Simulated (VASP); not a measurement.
# SnC4 (P-62m) in VASP: notebook

The runs below take SnC4 through relaxation of cell and atoms, single point, with PBE.

Everything below comes from runs of VASP 6.6.1. Logs are shortened: lines on timing, memory, paths and dates and some standing lists are left out, and cuts for length are marked.

## Step 1: The cell of the first run

The structure is hexagonal, space group P-62m (No. 189). The conventional cell has a = 4.504 Å, b = 4.504 Å, c = 4.717 Å, α = 90.00°, β = 90.00°, γ = 120.00°. Within 3.1 Å of Sn (site symmetry -62m) lie 8 C at 2.36 to 2.83 Å. Within 2.1 Å of C (site symmetry m2m) lie 1 C at 1.56 Å. C (site symmetry -62m) has 3 C at 1.56 Å within 2.1 Å.

The cell was generated, and may not be a known phase.

## Step 2: Relaxation of cell and atoms, PBE

The input, INCAR:

```
PREC     = Accurate       # precision mode
ENCUT    = 600            # plane-wave cutoff, eV
EDIFF    = 1E-7           # SCF threshold, eV
ISMEAR   = 0              # smearing method
SIGMA    = 0.2            # smearing width, eV
LREAL    = False          # projectors in reciprocal space
LASPH    = True           # aspherical terms in the spheres
NELM     = 120            # most SCF steps
ALGO     = Normal         # electronic algorithm
ISIF     = 3              # what is computed and relaxed
LWAVE    = False          # write WAVECAR
LCHARG   = False          # write CHGCAR
GGA      = PE             # functional
IBRION   = 2              # ionic algorithm
NSW      = 36             # ionic steps
EDIFFG   = -0.08          # ionic threshold
GGA_COMPAT= False        
NELMIN   = 4
```

The input, KPOINTS:

```
Automatic mesh
0
Gamma
  4 4 4
```

The input, POSCAR:

```
SnC4
1.0
    4.5035572100      0.0000000000      0.0000000000
   -2.2517786100      3.9001949500      0.0000000000
    0.0000000000      0.0000000000      4.7172901300
Sn C
1 4
Direct
    0.0000000000      0.0000000000      0.5000000000
    0.3463172300      0.0000000000      0.0000000000
    0.0000000000      0.3463172300      0.0000000000
    0.6536827700      0.6536827700      0.0000000000
    0.0000000000      0.0000000000      0.0000000000
```

Potentials or basis: VASP PAW PBE potentials, release 64 (Sn_d, C).

Started as:

```console
> cat potpaw_PBE.64/Sn_d/POTCAR potpaw_PBE.64/C/POTCAR > POTCAR
> mpirun -np 1 vasp_std > vasp.out
```

OUTCAR:

```text
PREC = Accurate
   ENCUT = 600
   EDIFF = 1E-7
   ISMEAR = 0
   LREAL = False
   LASPH = True
   NELM = 120
   ISIF = 3
   GGA = PE
   IBRION = 2
   NSW = 36
   EDIFFG = -0.08
   NELMIN = 4

 ion  position               nearest neighbor table
   1  0.000  0.000  0.500-   5 2.36   5 2.36   4 2.83   4 2.83   2 2.83   2 2.83   3 2.83   3 2.83

   2  0.346  0.000  0.000-   5 1.56   1 2.83   1 2.83
   3  0.000  0.346  0.000-   5 1.56   1 2.83   1 2.83
   4  0.654  0.654  0.000-   5 1.56   1 2.83   1 2.83
   5  0.000  0.000  0.000-   4 1.56   2 1.56   3 1.56   1 2.36   1 2.36

  LATTYP: Found a hexagonal cell.
 ALAT       =     4.5035572100
 C/A-ratio  =     1.0474586888

  Lattice vectors:

 A1 = (   4.5035572100,   0.0000000000,   0.0000000000)
 A2 = (  -2.2517786100,   3.9001949500,   0.0000000000)
 A3 = (   0.0000000000,   0.0000000000,   4.7172901300)

Analysis of symmetry for initial positions (statically):
=====================================================================
 Subroutine PRICEL returns:
 Original cell was already a primitive cell.

 Routine SETGRP: Setting up the symmetry group for a
 hexagonal supercell.

 Subroutine GETGRP returns: Found 12 space group operations
 (whereof 12 operations were pure point group operations)
 out of a pool of 24 trial point group operations.

The static configuration has the point symmetry D_3h.

Analysis of symmetry for dynamics (positions and initial velocities):
=====================================================================
 Subroutine PRICEL returns:
 Original cell was already a primitive cell.

 Routine SETGRP: Setting up the symmetry group for a
 hexagonal supercell.

 Subroutine GETGRP returns: Found 12 space group operations
 (whereof 12 operations were pure point group operations)
 out of a pool of 24 trial point group operations.

The dynamic configuration has the point symmetry D_3h.

 Subroutine INISYM returns: Found 12 space group operations
 (whereof 12 operations are pure point group operations),
 and found     1 'primitive' translations

----------------------------------------------------------------------------------------

                                     Primitive cell

  volume of cell :      82.8580

  direct lattice vectors                    reciprocal lattice vectors
     4.503557210  0.000000000  0.000000000     0.222046696  0.128198720  0.000000000
    -2.251778610  3.900194950  0.000000000     0.000000000  0.256397440  0.000000000
     0.000000000  0.000000000  4.717290130     0.000000000  0.000000000  0.211986113

  length of vectors
     4.503557210  4.503557211  4.717290130     0.256397440  0.256397440  0.211986113

  position of ions in fractional coordinates (direct lattice)
     0.000000000  0.000000000  0.500000000
     0.346317230  0.000000000  0.000000000
     0.000000000  0.346317230  0.000000000
     0.653682770  0.653682770  0.000000000
     0.000000000  0.000000000  0.000000000

  ion indices of the primitive-cell ions
   primitive index   ion index
                 1           1
                 2           2
                 3           3
                 4           4
                 5           5

----------------------------------------------------------------------------------------

 KPOINTS: Automatic mesh

Automatic generation of k-mesh.
 Grid dimensions read from file:
 generate k-points for:    4    4    4

 Generating k-lattice:

  Cartesian coordinates                     Fractional coordinates (reciprocal lattice)
     0.055511674  0.032049680  0.000000000     0.250000000  0.000000000  0.000000000
     0.000000000  0.064099360  0.000000000     0.000000000  0.250000000  0.000000000
     0.000000000  0.000000000  0.052996528     0.000000000  0.000000000  0.250000000

  Length of vectors
     0.064099360  0.064099360  0.052996528

  Shift w.r.t. Gamma in fractional coordinates (k-lattice)
     0.000000000  0.000000000  0.000000000

 Subroutine IBZKPT returns following result:
 ===========================================

 Found     12 irreducible k-points:

 Following reciprocal coordinates:
            Coordinates               Weight
  0.000000  0.000000  0.000000      1.000000
  0.250000  0.000000  0.000000      6.000000
  0.500000  0.000000  0.000000      3.000000
  0.250000  0.250000  0.000000      6.000000
  0.000000  0.000000  0.250000      2.000000
  0.250000  0.000000  0.250000     12.000000
  0.500000  0.000000  0.250000      6.000000
  0.250000  0.250000  0.250000     12.000000
  0.000000  0.000000  0.500000      1.000000
  0.250000  0.000000  0.500000      6.000000
  0.500000  0.000000  0.500000      3.000000
  0.250000  0.250000  0.500000      6.000000
   k-points           NKPTS =     12   k-points in BZ     NKDIM =     12   number of bands    NBANDS=     19
   number of dos      NEDOS =    301   number of ions     NIONS =      5
   total plane-waves  NPLWV =  51840
   dimension x,y,z NGX =    36 NGY =   36 NGZ =   40
   dimension x,y,z NGXF=    72 NGYF=   72 NGZF=   80
   ions per type =               1   4
   NGX,Y,Z   is equivalent  to a cutoff of  13.29, 13.29, 14.10 a.u.
   NGXF,Y,Z  is equivalent  to a cutoff of  26.58, 26.58, 28.19 a.u.
 SYSTEM =  unknown system
   PREC   = accura    normal or accurate (medium, high low for compatibility)
   ISTART =      0    job   : 0-new  1-cont  2-samecut
   ICHARG =      2    charge: 1-file 2-atom 10-const
   ISPIN  =      1    spin polarized calculation?
   LNONCOLLINEAR =      F non collinear calculations
   LSORBIT =      F    spin-orbit coupling
   LASPH  =      T    aspherical Exc in radial PAW
   ENCUT  =  600.0 eV  44.10 Ry    6.64 a.u.   8.99  8.99  9.42*2*pi/ulx,y,z
   NELM   =    120;   NELMIN=  4; NELMDL= -5     # of ELM steps
   EDIFF  = 0.1E-06   stopping-criterion for ELM
   LREAL  =      F    real-space projection
   EDIFFG = -.8E-01   stopping-criterion for IOM
   NSW    =     36    number of steps for IOM
   IBRION =      2    ionic relax: 0-MD 1-quasi-New 2-CG
   NFREE  =      1    steps in history (QN), initial steepest desc. (CG)
   ISIF   =      3    stress and relaxation
   ISYM   =      2    0-nonsym 1-usesym 2-fastsym
   POTIM  = 0.5000    time-step for ionic-motion
   TEBEG  =    0.0;   TEEND  =   0.0 temperature during run
   PSTRESS=    0.0 pullay stress
   NELECT =      30.0000    total number of electrons
   NUPDOWN=      -1.0000    fix difference up-down
   EMIN   =  10.00;   EMAX   =-10.00  energy-range for DOS
   EFERMI =   0.00;   METHOD = LEGACY
   ISMEAR =     0;   SIGMA  =   0.20  broadening in eV -4-tet -1-fermi 0-gaus
   EFERMI_NEDOS =   21; number of points for ismear=-14 and -15
   IALGO  =     38    algorithm
   IMIX   =      4    mixing-type and parameters
     AMIX     =   0.40;   BMIX     =  1.00
     AMIX_MAG =   1.60;   BMIX_MAG =  1.00
  volume/ion in A,a.u.               =      16.57       111.83
  Fermi-wavevector in a.u.,A,eV,Ry     =   1.166820  2.204969 18.523897  1.361468
  Thomas-Fermi vector in A             =   2.303328
   LORBIT       =      0    0 simple, 1 ext, 2 COOP (PROOUT), +10 PAW based schemes
   GGA     = PE    functional components
   LHFCALC =     F    Hartree Fock is set to
   AEXX    =    0.0000 exact exchange contribution
   IVDW    =     0    specifies the selected vdW correction
   LEPSILON=     F    determine dielectric tensor
   LRPA    =     F    only Hartree local field effects (RPA)
 conjugate gradient relaxation of ions
 non-spin polarized calculation
 Gauss-broadening in eV      SIGMA  =   0.20
  energy-cutoff  :      600.00
  volume of cell :       82.86
 maximum number of plane-waves:      2781
 NGX is ok and might be reduce to    36

--------------------------------------- Ionic step        1  -------------------------------------------

 number of electron      30.0000006 magnetization

 Free energy of the ion-electron system (eV)
  ---------------------------------------------------
  ext. energy  EPLUGINS =         0.00000000
  ---------------------------------------------------
  free energy    TOTEN  =       -26.79603128 eV

  energy without entropy =      -26.71596123  energy(sigma->0) =      -26.75599626

 E-fermi :   3.3742     XC(G=0):  -9.3188

 val. band max:        3.3552948738   @ k =   0.2500   0.0000   0.5000
 cond. band min:       3.3828092329   @ k =   0.5000   0.0000   0.0000
 fundamental gap:      0.0275143592
 Fermi energy:         3.3741909109

 k-point     1 :       0.0000    0.0000    0.0000
  band No.  band energies     occupation
      1     -18.2238      2.00000
      2     -18.0957      2.00000
      3     -18.0957      2.00000
      4     -18.0784      2.00000
      5     -18.0784      2.00000
      6     -12.7030      2.00000
[... 11 lines left out ...]
     18       6.0103      0.00000
     19       6.0103      0.00000
[... 315 lines left out ...]
  energy  without entropy=      -27.6241429481  energy(sigma->0) =      -27.63780394

--------------------------------------- Ionic step        3  -------------------------------------------

 number of electron      30.0000000 magnetization

 E-fermi :   4.7751     XC(G=0):  -9.9428

 val. band max:        4.5888852796   @ k =   0.5000   0.0000   0.0000
 cond. band min:       4.8117917793   @ k =   0.0000   0.0000   0.2500
 fundamental gap:      0.2229064997
 Fermi energy:         4.7750836796

 k-point     1 :       0.0000    0.0000    0.0000
  band No.  band energies     occupation
      1     -16.8897      2.00000
      2     -16.6883      2.00000
      3     -16.6883      2.00000
      4     -16.6589      2.00000
      5     -16.6589      2.00000
      6     -13.2337      2.00000
[... 11 lines left out ...]
     18       7.8497      0.00000
     19       7.8497      0.00000
[... 272 lines left out ...]
  FREE ENERGIE OF THE ION-ELECTRON SYSTEM (eV)
  ---------------------------------------------------
  free  energy   TOTEN  =       -28.2286484147 eV

  energy  without entropy=      -28.1895818108  energy(sigma->0) =      -28.20911511

[... ionic steps 4 to 7 ...]

--------------------------------------- Ionic step        8  -------------------------------------------

 number of electron      30.0000005 magnetization

------------------------ aborting loop because EDIFF is reached ----------------------------------------

  FORCE on cell =-STRESS in cart. coord.  units (eV):
  Direction    XX          YY          ZZ          XY          YZ          ZX
  --------------------------------------------------------------------------------------
  -------------------------------------------------------------------------------------
  Total        1.0945562      1.0945562     -1.6683262     -0.0000000     -0.0000000     -0.0000000
  in kB       27.2065806     27.2065805    -41.4683619     -0.0000000     -0.0000000     -0.0000000
  external PRESSURE =       4.3149331 kB  Pullay stress =       0.0000000 kB
[... 63 lines left out ...]
  energy  without entropy=      -29.3866950657  energy(sigma->0) =      -29.41402890

--------------------------------------- Ionic step       10  -------------------------------------------

 number of electron      29.9999996 magnetization

 Free energy of the ion-electron system (eV)
  ---------------------------------------------------
  ext. energy  EPLUGINS =         0.00000000
  ---------------------------------------------------
  free energy    TOTEN  =       -29.44155947 eV

  energy without entropy =      -29.38658092  energy(sigma->0) =      -29.41407020

 E-fermi :   6.0550     XC(G=0): -10.5098

 val. band max:        6.0234779825   @ k =   0.2500   0.0000   0.5000
 cond. band min:       6.1863567267   @ k =   0.2500   0.0000   0.5000
 fundamental gap:      0.1628787442
 Fermi energy:         6.0550433360

 k-point     1 :       0.0000    0.0000    0.0000
  band No.  band energies     occupation
      1     -16.0397      2.00000
      2     -15.9342      2.00000
      3     -15.9342      2.00000
      4     -15.9026      2.00000
      5     -15.9026      2.00000
      6     -12.1947      2.00000
[... 11 lines left out ...]
     18      10.4571      0.00000
     19      10.6191      0.00000
[... 272 lines left out ...]
  FREE ENERGIE OF THE ION-ELECTRON SYSTEM (eV)
  ---------------------------------------------------
  free  energy   TOTEN  =       -29.4415594742 eV

  energy  without entropy=      -29.3865809183  energy(sigma->0) =      -29.41407020

 reached required accuracy - stopping structural energy minimisation
```

It took 3.3 min on 1 thread of Intel Xeon 8481C, shared host; peak memory 0.24 GiB.

Results:

* Free energy: -29.4416 eV
* Relaxed volume: 12.93 Å³/atom
* Relaxed cell: a = 3.783 Å, b = 3.783 Å, c = 5.215 Å, α = 90.00°, β = 90.00°, γ = 120.00°
* Space group after relaxing (to 0.1 Å): P-62m (No. 189)
* Energy gained by relaxing: 529.1 meV/atom
* Ionic steps: 10
* Pressure after relaxing: -0.9 GPa
* Largest force after relaxing: 0.004 eV/Å
* Band gap on the k mesh: zero (bands 15 and 16 overlap by 2.19 eV)

Forces in eV/Å, atoms in the order of the input:
```
Sn   0.000  0.000  0.000
C   -0.004  0.000  0.000
C    0.002 -0.003  0.000
C    0.002  0.003  0.000
C    0.000  0.000  0.000
```

Stress tensor (GPa, compression positive):
```
-0.81  0.00  0.00
 0.00 -0.81  0.00
 0.00  0.00 -0.99
```

Step by step:
| step | energy change (eV) | largest force (eV/Å) | pressure (GPa) | volume (Å³) |
| --- | --- | --- | --- | --- |
| 1 | 0.0000 | 1.7343 | -13.73 | 82.86 |
| 2 | -0.8554 | 7.3570 | 16.36 | 66.46 |
| 3 | -1.4326 | 2.4368 | 0.85 | 71.71 |
| 4 | -2.2964 | 2.4543 | 0.99 | 67.20 |
| 5 | -2.4863 | 2.0711 | 6.06 | 63.69 |
| 6 | -1.8590 | 3.8571 | -9.45 | 66.69 |
| 7 | -2.6185 | 0.1205 | 0.23 | 64.49 |
| 8 | -2.6188 | 0.0432 | 0.43 | 64.46 |
| 9 | -2.6453 | 0.0045 | -0.78 | 64.62 |
| 10 | -2.6455 | 0.0036 | -0.87 | 64.63 |

Final structure:
```cif
data_structure
_symmetry_space_group_name_H-M 'P 1'
_symmetry_Int_Tables_number 1
_cell_length_a 3.7830
_cell_length_b 3.7830
_cell_length_c 5.2145
_cell_angle_alpha 90.000
_cell_angle_beta 90.000
_cell_angle_gamma 120.000
_cell_volume 64.63
loop_
_atom_site_label
_atom_site_type_symbol
_atom_site_fract_x
_atom_site_fract_y
_atom_site_fract_z
_atom_site_occupancy
Sn1 Sn 0.00000 0.00000 0.50000 1
C1 C 0.37750 0.00000 0.00000 1
C2 C 0.00000 0.37750 0.00000 1
C3 C 0.62250 0.62250 0.00000 1
C4 C 0.00000 0.00000 0.00000 1
```

Caveat: the k points lie up to 0.48 Å⁻¹ apart in the final cell, too coarse for converged energies and pressures of a metal; the volume moved by over 15 % at a fixed basis, so the end points are rough; spin-orbit coupling is left out, which moves the levels of the heavy elements.

## Step 3: Single point, PBE

This run uses another cell than the first one, of 12.82 Å³/atom.

The input, INCAR:

```
PREC = Accurate
ENCUT = 600
EDIFF = 1E-6
ISMEAR = 0
SIGMA = 0.2
LREAL = False
LASPH = True
NELM = 120
ALGO = Normal
ISIF = 2
LWAVE = False
LCHARG = True
GGA = PE
LELF = True
LVHAR = True
NBANDS = 23
GGA_COMPAT = False
```

The input, KPOINTS:

```
regular mesh
0
Gamma
  4 4 4
```

The input, POSCAR:

```
SnC4
1.0
    3.7765957241      0.0000000024      0.0000000000
   -1.8882978642      3.2706278357      0.0000000000
    0.0000000000      0.0000000000      5.1888872583
Sn C
1 4
Direct
    0.0000000000      0.0000000000      0.5000000000
    0.3779495326      0.0000000000      0.0000000000
    0.0000000000      0.3779495326      0.0000000000
    0.6220504674      0.6220504674      0.0000000000
    0.0000000000      0.0000000000      0.0000000000
```

Potentials or basis: VASP PAW PBE potentials, release 64 (Sn_d, C).

Started as:

```console
> cat potpaw_PBE.64/Sn_d/POTCAR potpaw_PBE.64/C/POTCAR > POTCAR
> mpirun -np 1 vasp_std > vasp.out
```

Wall time 16 s (1 thread of Intel Xeon 8481C, shared host); peak memory 0.19 GiB.

Results (log left out):

- Free energy: -29.4241 eV
- Pressure: -0.2 GPa
- Largest force: 0.005 eV/Å
- Band gap on the k mesh: zero (bands 15 and 16 overlap by 2.17 eV)

Forces on the atoms (eV/Å):
```
Sn   0.000  0.000  0.000
C   -0.005  0.000  0.000
C    0.002 -0.004  0.000
C    0.002  0.004  0.000
C    0.000  0.000  0.000
```

Stress tensor (GPa, compression positive):
```
-0.36  0.00  0.00
 0.00 -0.36  0.00
 0.00  0.00  0.03
```

Levels at points of the mesh, in eV from the Fermi level:
| k point | band 13 | band 14 | band 15 | band 16 | band 17 | band 18 |
| --- | --- | --- | --- | --- | --- | --- |
| (0.00, 0.00, 0.00) | -4.17 | -4.17 | 1.51 | 1.51 | 2.79 | 4.46 |
| (0.50, 0.00, 0.00) | -2.79 | -1.86 | -0.50 | 0.18 | 2.36 | 2.82 |
| (0.00, 0.00, 0.50) | -4.17 | -3.74 | 0.58 | 1.08 | 1.08 | 2.68 |
| (0.50, 0.00, 0.50) | -2.01 | -0.48 | -0.45 | 0.82 | 2.08 | 2.45 |

Caveat: the k points lie up to 0.48 Å⁻¹ apart, too coarse for converged energies and pressures of a metal; spin-orbit coupling is left out, which moves the levels of the heavy elements.

The gap in the log of VASP goes by the Fermi energy; the results here count the filled bands.